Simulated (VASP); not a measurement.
Here is a VASP 6.6.1 calculation.

INCAR

```
PREC = Accurate ; ENCUT = 600
EDIFF = 1E-6 ; ISMEAR = -1
SIGMA = 0.1 ; LREAL = False
LASPH = True ; NELM = 120
ALGO = Normal ; ISIF = 2
LWAVE = False ; LCHARG = False
GGA = CA ; NBANDS = 10
GGA_COMPAT = False
```

The input KPOINTS:

```
regular mesh
0
Gamma
  20 20 20
```

Contents of POSCAR:

```
Os
1.0
    0.0000000000      1.8952033679      1.8952033679
    1.8952033679      0.0000000000      1.8952033679
    1.8952033679      1.8952033679      0.0000000000
Os
1
Direct
    0.0000000000      0.0000000000      0.0000000000
```

Potentials or basis: VASP PAW LDA potentials, release 64 (Os).

Run with:

```console
$ cat potpaw_LDA.64/Os/POTCAR > POTCAR
$ mpirun -np 1 vasp_std > vasp.out
```

Estimate the pressure.

6.0 GPa.

Predict the band gap on the k mesh.

zero (bands 4 and 5 overlap by 4.17 eV).

Caveat: the cell stands under pressure; spin-orbit coupling is left out, which moves the levels of the heavy elements.

The LDA single point behind this took 44 s of wall time on one MPI rank of Intel Xeon 8481C. The host was shared, so the time is rough.
